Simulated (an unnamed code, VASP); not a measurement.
**One calculation of CaTl2, two programs**

The input INCAR:

```
SYSTEM = CaTl2
ALGO = Normal ; EDIFF = 1E-6
ENCUT = 500 ; GGA = PE
GGA_COMPAT = .FALSE. ; ISIF = 2
ISMEAR = 1 ; LASPH = .TRUE.
LCHARG = .FALSE. ; LREAL = .FALSE.
LWAVE = .FALSE. ; NBANDS = 45
NELM = 120 ; PREC = Accurate
SIGMA = 0.1583
```

Contents of KPOINTS:

```
k-points
0
G
  7 7 7
  0 0 0
```

POSCAR

```
CaTl2
1.0
    0.0000000000      0.0000000000      5.9296480000
    3.6345070000     -3.6345070000      2.9648240000
    3.6345070000      3.6345070000     -2.9648240000
Ca Tl
2 4
Direct
    0.2500000000      0.0000000000      0.0000000000
    0.7500000000      0.0000000000      0.0000000000
    0.6608000000      0.5000000000      0.8216000000
    0.1608000000      0.1784000000      0.5000000000
    0.3392000000      0.5000000000      0.1784000000
    0.8392000000      0.8216000000      0.5000000000
```

Input for the unnamed code:

```yaml
crystal:
  lattice:
    - [0.0, 0.0, 5.929648]
    - [3.634507, -3.634507, 2.964824]
    - [3.634507, 3.634507, -2.964824]
  atoms:
    - { symbol: Ca, position: [0.25, 0.0, 0.0] }
    - { symbol: Ca, position: [0.75, 0.0, 0.0] }
    - { symbol: Tl, position: [0.6608, 0.5, 0.8216] }
    - { symbol: Tl, position: [0.1608, 0.1784, 0.5] }
    - { symbol: Tl, position: [0.3392, 0.5, 0.1784] }
    - { symbol: Tl, position: [0.8392, 0.8216, 0.5] }
  symmetry: { tolerance: 0.0003 }
kpoints:
  mp_grid: { grid: [7, 7, 7], shift: [0, 0, 0] }
  band_path:
    path:
      - [0.0, 0.0, 0.0]
      - [0.0, 0.0, 0.5]
      - [0.0, 0.5, 0.5]
      - [0.0, 0.0, 0.0]
      - [0.8327184, 0.4163592, -0.4163592]
      - [0.1672816, 0.5836408, 0.4163592]
      - [0.0, 0.5, 0.5]
      - [0.0, 0.0, 0.5]
      - [0.5, 0.25, 0.25]
      - [0.5, 0.5, 0.0]
      - [0.0, 0.0, 0.0]
    npoints: 6
magnetization:
  spin_polarized: false
scf:
  occupations: { method: methfessel_paxton, width: 0.1583 }
  lower_state_search: "off"
  max_iter: 200
hamiltonian:
  pseudopotentials: { kind: paw }
  xc: pbe
basis:
  ecutwfc: 420
  fft_grid_basis: typed
output:
  forces: true
  stress: true
  eigenvalues: true
  bader: true
  populations: true
  elf: true
  write_potential: true
  volumetric_format: npy
  dos:
    e_range: [-12, 8]
    de: 0.05
    projected: { site_lists: { Ca: [Ca], Tl: [Tl] } }
checkpoint:
  read: saved_state
```

Alike in both runs: task single point; functional PBE; k mesh 7 × 7 × 7; occupations methfessel-paxton of order 1, width 0.1583 eV; no spin polarisation.

|  | VASP | unnamed code |
| --- | --- | --- |
| version | VASP 6.6.1 | unnamed code |
| potentials or method | VASP PAW PBE potentials, release 64 (Ca_sv, Tl_d) | PAW plane waves |
| plane-wave cutoff (eV) | 500 | 420 |
| valence electrons in the cell | 72 | 72 |

```tsv
	VASP	unnamed code	unnamed code less VASP
pressure (GPa)	9.2	9.1	-0.03
traceless stress, the component that is largest in VASP (GPa)	3.07	3.06	-0.008
rms of the force components (eV/Å)	0.187	0.185	-0.0023
```

Atom by atom the forces differ by 0.002 eV/Å (rms over components). With one functional, cell and mesh, what is left measures potentials, basis and numerics.

Spin-orbit coupling is off throughout.
